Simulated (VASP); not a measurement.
InAg3C, 5 atoms in the cell. It takes space group Pm-3m (No. 221, cubic). Conventional cell: a = 4.376 Å, b = 4.376 Å, c = 4.376 Å, α = 90.00°, β = 90.00°, γ = 90.00°. Within 4.1 Å of C (site symmetry m-3m) lie 12 Ag at 3.09 Å and 8 In at 3.79 Å. In (site symmetry m-3m) has 6 Ag at 2.19 Å within 2.9 Å. Ag (site symmetry 4/mmm) has 2 In at 2.19 Å within 2.9 Å. 

```yaml
Program: VASP 6.6.1
Task: single point
Functional: r2SCAN
Potentials_or_basis: VASP PAW PBE potentials, release 64 (C, In_d, Ag)
Cutoff: 660 eV
k_mesh: 8 × 8 × 8
Occupations: fermi-dirac, width 0.1 eV
Spin: no spin polarisation
Dipole_correction: no
Further_INCAR_settings: ALGO = Normal; EDIFF = 1e-06; NBANDS = 33
```

Potentials or basis: VASP PAW PBE potentials, release 64 (C, In_d, Ag).

Launch:

```console
$ cat potpaw_PBE.64/C/POTCAR potpaw_PBE.64/In_d/POTCAR potpaw_PBE.64/Ag/POTCAR > POTCAR
$ cp INCAR.step1 INCAR
$ mpirun -np 1 vasp_std > vasp.out
$ cp INCAR.step2 INCAR
$ mpirun -np 1 vasp_std > vasp.out
```

Hardware: 1 thread of Intel Xeon 8259CL, with other jobs on the host.

Estimate the wall time of this run.

Wall time 14 min on 1 thread of Intel Xeon 8259CL (shared host), peak memory 0.34 GiB. Counts: k points 35.
